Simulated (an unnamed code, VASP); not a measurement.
# One calculation of Pb, two programs

The input INCAR:

```
SYSTEM = Pb
  PREC = Accurate
  ENCUT = 520
  EDIFF = 1E-6
  ISMEAR = 0
  SIGMA = 0.1
  LREAL = .False.
  LASPH = .True.
  NELM = 80
  ALGO = Normal
  ISIF = 2
  LWAVE = .False.
  LCHARG = .False.
  GGA = PE
  NBANDS = 13
```

KPOINTS

```
regular mesh
0
Gamma
  16 16 16
  0 0 0
```

The input POSCAR:

```
Pb
1.0
   -1.9970211811      1.9970211811      1.9970211811
    1.9970211811     -1.9970211811      1.9970211811
    1.9970211811      1.9970211811     -1.9970211811
Pb
1
Direct
    0.0000000000      0.0000000000      0.0000000000
```

Input for the unnamed code:

```yaml
crystal:
  lattice:
    - [-1.9970211811, 1.9970211811, 1.9970211811]
    - [1.9970211811, -1.9970211811, 1.9970211811]
    - [1.9970211811, 1.9970211811, -1.9970211811]
  atoms:
    - { symbol: Pb, position: [0.0, 0.0, 0.0] }
basis:
  ecutwfc: 420
kpoints:
  mp_grid: { grid: [16, 16, 16] }
hamiltonian:
  xc: pbe
scf:
  occupations: { method: gaussian, width: 0.1 }
output:
  forces: true
  stress: true
  eigenvalues: true
```

Alike in both runs: task single point; functional PBE; k mesh 16 × 16 × 16; occupations gaussian, width 0.1 eV; no spin polarisation.

|  | VASP | unnamed code |
| --- | --- | --- |
| version | VASP 6.6.1 | unnamed code |
| potentials or method | VASP PAW PBE potentials, release 64 (Pb_d) | scalar-relativistic, plane waves, PAW |
| plane-wave cutoff (eV) | 520 | 420 |
| valence electrons in the cell | 14 | 14 |

The unnamed code gave:

| Item | Value |
| --- | --- |
| gap on the k mesh at the Fermi level (eV) | none |
| pressure (GPa) | 0.1 |

Task: Which values does VASP return?

Result: gap on the k mesh at the Fermi level (eV): none; pressure (GPa): 0.0.

A gap of «none» marks a metal or a gap that the smearing closes. With one functional, cell and mesh, what is left measures potentials, basis and numerics.

Spin-orbit coupling is off throughout.
